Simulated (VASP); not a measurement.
# Na4AlO (P4/mcc) in VASP: single point with PBE

Aim: the single point of Na4AlO with PBE.

All numbers are computed with VASP 6.6.1; they aren't measurements. Logs are shortened: lines on timing, memory, paths and dates and some standing lists are left out, and cuts for length are marked.

## (1) The cell of the first run

Symmetry: P4/mcc, No. 124, tetragonal system. The conventional cell has a = 6.569 Å, b = 6.569 Å, c = 6.062 Å, α = 90.00°, β = 90.00°, γ = 90.00°. Na (site symmetry m) has 2 O at 2.42 Å and 4 Na at 2.67 to 3.26 Å and 2 Al at 3.29 Å within 3.3 Å. Al (site symmetry 422) has 2 Al at 3.03 Å and 8 Na at 3.29 Å within 4.0 Å. Within 3.2 Å of O (site symmetry 422) lie 8 Na at 2.42 Å and 2 O at 3.03 Å.

## (2) Single point, PBE

The input, INCAR:

```
SYSTEM = Na4AlO
PREC = Accurate
ENCUT = 520
EDIFF = 1E-7
ISMEAR = 0
SIGMA = 0.1
LREAL = .FALSE.
LASPH = .TRUE.
NELM = 60
ALGO = Normal
ISIF = 2
LWAVE = .FALSE.
LCHARG = .FALSE.
GGA = PE
NBANDS = 49
```

The input, KPOINTS:

```
Automatic mesh
0
G
  6 6 6
  0 0 0
```

The input, POSCAR:

```
Na4AlO
1.0
    6.5685746025      0.0000000000      0.0000000000
    0.0000000000      6.5685746025      0.0000000000
    0.0000000000      0.0000000000      6.0622536909
Na Al O
8 2 2
Direct
    0.7576395533      0.3721228167      0.0000000000
    0.2423604467      0.6278771833      0.0000000000
    0.3721228167      0.2423604467      0.0000000000
    0.2423604467      0.3721228167      0.5000000000
    0.7576395533      0.6278771833      0.5000000000
    0.6278771833      0.7576395533      0.0000000000
    0.6278771833      0.2423604467      0.5000000000
    0.3721228167      0.7576395533      0.5000000000
    0.0000000000      0.0000000000      0.7500000000
    0.0000000000      0.0000000000      0.2500000000
    0.5000000000      0.5000000000      0.7500000000
    0.5000000000      0.5000000000      0.2500000000
```

Potentials or basis: VASP PAW PBE potentials, release 64 (Na_pv, Al, O).

On the command line:

```bash
$ cat potpaw_PBE.64/Na_pv/POTCAR potpaw_PBE.64/Al/POTCAR potpaw_PBE.64/O/POTCAR > POTCAR
$ mpirun -np 1 vasp_std > vasp.out
```

OUTCAR:

```text
SYSTEM = Na4AlO
   PREC = Accurate
   ENCUT = 520
   EDIFF = 1E-7
   ISMEAR = 0
   LREAL = .FALSE.
   LASPH = .TRUE.
   NELM = 60
   ISIF = 2
   GGA = PE

 ion  position               nearest neighbor table
   1  0.758  0.372  0.000-   3 2.67   6 2.67
   2  0.242  0.628  0.000-   3 2.67   6 2.67
   3  0.372  0.242  0.000-   1 2.67   2 2.67
   4  0.242  0.372  0.500-   7 2.67   8 2.67
   5  0.758  0.628  0.500-   7 2.67   8 2.67
   6  0.628  0.758  0.000-   1 2.67   2 2.67
   7  0.628  0.242  0.500-   4 2.67   5 2.67
   8  0.372  0.758  0.500-   4 2.67   5 2.67
   9  0.000  0.000  0.750-  10 3.03  10 3.03
  10  0.000  0.000  0.250-   9 3.03   9 3.03
  11  0.500  0.500  0.750-
  12  0.500  0.500  0.250-

  LATTYP: Found a simple tetragonal cell.
 ALAT       =     6.5685746025
 C/A-ratio  =     0.9229176888

  Lattice vectors:

 A1 = (   6.5685746025,   0.0000000000,   0.0000000000)
 A2 = (   0.0000000000,   6.5685746025,   0.0000000000)
 A3 = (   0.0000000000,   0.0000000000,   6.0622536909)

Analysis of symmetry for initial positions (statically):
=====================================================================
 Subroutine PRICEL returns:
 Original cell was already a primitive cell.

 Routine SETGRP: Setting up the symmetry group for a
 simple tetragonal supercell.

 Subroutine GETGRP returns: Found 16 space group operations
 (whereof  8 operations were pure point group operations)
 out of a pool of 16 trial point group operations.

The static configuration has the point symmetry C_4h.
 The point group associated with its full space group is D_4h.

Analysis of symmetry for dynamics (positions and initial velocities):
=====================================================================
 Subroutine PRICEL returns:
 Original cell was already a primitive cell.

 Routine SETGRP: Setting up the symmetry group for a
 simple tetragonal supercell.

 Subroutine GETGRP returns: Found 16 space group operations
 (whereof  8 operations were pure point group operations)
 out of a pool of 16 trial point group operations.

The dynamic configuration has the point symmetry C_4h.
 The point group associated with its full space group is D_4h.

 Subroutine INISYM returns: Found 16 space group operations
[... 119 lines left out ...]
   EDIFFG = 0.1E-05   stopping-criterion for IOM
   NSW    =      0    number of steps for IOM
   IBRION =     -1    ionic relax: 0-MD 1-quasi-New 2-CG
   NFREE  =      0    steps in history (QN), initial steepest desc. (CG)
   ISIF   =      2    stress and relaxation
   ISYM   =      2    0-nonsym 1-usesym 2-fastsym
   POTIM  = 0.5000    time-step for ionic-motion
   TEBEG  =    0.0;   TEEND  =   0.0 temperature during run
   PSTRESS=    0.0 pullay stress
   NELECT =      74.0000    total number of electrons
   NUPDOWN=      -1.0000    fix difference up-down
   EMIN   =  10.00;   EMAX   =-10.00  energy-range for DOS
   EFERMI =   0.00;   METHOD = LEGACY
   ISMEAR =     0;   SIGMA  =   0.10  broadening in eV -4-tet -1-fermi 0-gaus
   EFERMI_NEDOS =   21; number of points for ismear=-14 and -15
   IALGO  =     38    algorithm
   IMIX   =      4    mixing-type and parameters
     AMIX     =   0.40;   BMIX     =  1.00
     AMIX_MAG =   1.60;   BMIX_MAG =  1.00
  volume/ion in A,a.u.               =      21.80       147.09
  Fermi-wavevector in a.u.,A,eV,Ry     =   1.074715  2.030917 15.714894  1.155012
  Thomas-Fermi vector in A             =   2.210551
   LORBIT       =      0    0 simple, 1 ext, 2 COOP (PROOUT), +10 PAW based schemes
   GGA     = PE    functional components
   LHFCALC =     F    Hartree Fock is set to
   AEXX    =    0.0000 exact exchange contribution
   IVDW    =     0    specifies the selected vdW correction
   LEPSILON=     F    determine dielectric tensor
   LRPA    =     F    only Hartree local field effects (RPA)
 non-spin polarized calculation
 Gauss-broadening in eV      SIGMA  =   0.10
  energy-cutoff  :      520.00
  volume of cell :      261.56
 maximum number of plane-waves:      7096
 NGX is ok and might be reduce to    50

 number of electron      73.9999982 magnetization

 Free energy of the ion-electron system (eV)
  ---------------------------------------------------
  ext. energy  EPLUGINS =         0.00000000
  ---------------------------------------------------
  free energy    TOTEN  =       -33.09582337 eV

  energy without entropy =      -33.08365161  energy(sigma->0) =      -33.08973749

 E-fermi :   1.7090     XC(G=0):  -7.9151

 val. band max:        1.7049608187   @ k =   0.3333   0.0000   0.5000
 cond. band min:       1.7322987057   @ k =   0.5000   0.5000   0.3333
 fundamental gap:      0.0273378870
 Fermi energy:         1.7089624355

 k-point     1 :       0.0000    0.0000    0.0000
  band No.  band energies     occupation
      1     -22.5628      2.00000
      2     -22.5591      2.00000
      3     -22.4828      2.00000
      4     -22.4828      2.00000
      5     -22.4792      2.00000
      6     -22.4792      2.00000
[... 1237 lines left out ...]
     48       6.8344      0.00000
     49       7.0241      0.00000

 [... further k-points ...]
[... 5 lines left out ...]
  --------------------------------------------------------------------------------------
  -------------------------------------------------------------------------------------
  Total        0.0426050      0.0426050      0.1398619      0.0000000      0.0000000     -0.0000000
  in kB        0.2609726      0.2609726      0.8567094      0.0000000      0.0000000     -0.0000000
  external PRESSURE =       0.4595515 kB  Pullay stress =       0.0000000 kB

 VOLUME and BASIS-vectors are now :
 -----------------------------------------------------------------------------
  energy-cutoff  :      520.00
  volume of cell :      261.56
      direct lattice vectors                 reciprocal lattice vectors
     6.568574603  0.000000000  0.000000000     0.152240031  0.000000000  0.000000000
     0.000000000  6.568574603  0.000000000     0.000000000  0.152240031  0.000000000
     0.000000000  0.000000000  6.062253691     0.000000000  0.000000000  0.164955155

 POSITION                                       TOTAL-FORCE (eV/Angst)
 -----------------------------------------------------------------------------------
      4.97661      2.44432      0.00000         0.010245     -0.006170     -0.000000
      1.59196      4.12426      0.00000        -0.010245      0.006170      0.000000
      2.44432      1.59196      0.00000        -0.006170     -0.010245      0.000000
      1.59196      2.44432      3.03113        -0.010245     -0.006170     -0.000000
      4.97661      4.12426      3.03113         0.010245      0.006170      0.000000
      4.12426      4.97661      0.00000         0.006170      0.010245      0.000000
      4.12426      1.59196      3.03113         0.006170     -0.010245     -0.000000
      2.44432      4.97661      3.03113        -0.006170      0.010245      0.000000
      0.00000      0.00000      4.54669         0.000000      0.000000      0.000000
      0.00000      0.00000      1.51556         0.000000     -0.000000     -0.000000
      3.28429      3.28429      4.54669         0.000000     -0.000000     -0.000000
      3.28429      3.28429      1.51556         0.000000     -0.000000      0.000000
 -----------------------------------------------------------------------------------
    total drift:                               -0.000000     -0.000000     -0.000000

  FREE ENERGIE OF THE ION-ELECTRON SYSTEM (eV)
  ---------------------------------------------------
  free  energy   TOTEN  =       -33.0958233734 eV

  energy  without entropy=      -33.0836516070  energy(sigma->0) =      -33.08973749
```

OSZICAR:

```text
N       E                     dE             d eps       ncg     rms          rms(c)
DAV:   1     0.787465557402E+03    0.78747E+03   -0.37385E+04  3920   0.162E+03
DAV:   2     0.679572156709E+02   -0.71951E+03   -0.69640E+03  3928   0.459E+02
DAV:   3    -0.364980702179E+02   -0.10446E+03   -0.10228E+03  4901   0.172E+02
DAV:   4    -0.423762095654E+02   -0.58781E+01   -0.58471E+01  4500   0.372E+01
DAV:   5    -0.425383305577E+02   -0.16212E+00   -0.16200E+00  4844   0.642E+00    0.139E+01
DAV:   6    -0.340861858153E+02    0.84521E+01   -0.35835E+01  4981   0.242E+01    0.629E+00
DAV:   7    -0.335436636245E+02    0.54252E+00   -0.21469E+00  4171   0.555E+00    0.310E+00
DAV:   8    -0.330902790291E+02    0.45338E+00   -0.11244E+00  4413   0.483E+00    0.816E-01
DAV:   9    -0.330940084079E+02   -0.37294E-02   -0.85780E-02  4499   0.151E+00    0.352E-01
DAV:  10    -0.330962045552E+02   -0.21961E-02   -0.53278E-03  4771   0.346E-01    0.946E-02
DAV:  11    -0.330958111262E+02    0.39343E-03   -0.15832E-03  5167   0.188E-01    0.337E-02
DAV:  12    -0.330959112560E+02   -0.10013E-03   -0.63478E-04  4991   0.101E-01    0.550E-02
DAV:  13    -0.330958209366E+02    0.90319E-04   -0.35973E-04  5059   0.618E-02    0.292E-03
DAV:  14    -0.330958237928E+02   -0.28562E-05   -0.25934E-05  4329   0.172E-02    0.267E-03
DAV:  15    -0.330958236033E+02    0.18959E-06   -0.35051E-06  4471   0.669E-03    0.452E-03
DAV:  16    -0.330958234624E+02    0.14084E-06   -0.44685E-06  3630   0.641E-03    0.265E-03
DAV:  17    -0.330958233734E+02    0.88970E-07   -0.35858E-07  3286   0.231E-03
   1 F= -.33095823E+02 E0= -.33089737E+02  d E =-.121718E-01
```

It took 5.6 min on 1 thread of Intel Xeon 6975P-C (Granite Rapids), shared host; peak memory 0.57 GiB.

What came out:

```
Free energy            : -33.0958 eV
Pressure               : 0.0 GPa
Largest force          : 0.012 eV/Å
Band gap on the k mesh : zero (bands 37 and 38 overlap by 0.94 eV)
```

Forces on the atoms (eV/Å):
```
Na   0.010 -0.006  0.000
Na  -0.010  0.006  0.000
Na  -0.006 -0.010  0.000
Na  -0.010 -0.006  0.000
Na   0.010  0.006  0.000
Na   0.006  0.010  0.000
Na   0.006 -0.010  0.000
Na  -0.006  0.010  0.000
Al   0.000  0.000  0.000
Al   0.000  0.000  0.000
O    0.000  0.000  0.000
O    0.000  0.000  0.000
```

Levels at points of the mesh, in eV from the Fermi level:
| k point | band 33 | band 34 | band 35 | band 36 | band 37 | band 38 | band 39 | band 40 | band 41 | band 42 |
| --- | --- | --- | --- | --- | --- | --- | --- | --- | --- | --- |
| (0.00, 0.00, 0.00) | -1.69 | -1.37 | -0.72 | -0.72 | -0.43 | -0.13 | 0.09 | 2.07 | 2.07 | 3.18 |
| (0.50, 0.00, 0.00) | -1.68 | -1.52 | -1.37 | -0.96 | -0.44 | 0.68 | 1.15 | 2.02 | 2.53 | 2.83 |
| (0.50, 0.50, 0.00) | -1.74 | -1.29 | -1.07 | -1.07 | -0.44 | 1.16 | 1.46 | 1.46 | 2.41 | 2.41 |
| (0.00, 0.00, 0.50) | -1.70 | -1.70 | 0.08 | 0.08 | 0.08 | 0.08 | 0.99 | 0.99 | 1.04 | 1.04 |
| (0.50, 0.00, 0.50) | -1.85 | -1.85 | -1.00 | -1.00 | -0.03 | -0.03 | 1.46 | 1.46 | 2.98 | 2.98 |
| (0.50, 0.50, 0.50) | -1.70 | -1.70 | -0.51 | -0.51 | -0.51 | -0.51 | 2.32 | 2.32 | 2.96 | 2.96 |

The gap in the log of VASP goes by the Fermi energy; the results here count the filled bands.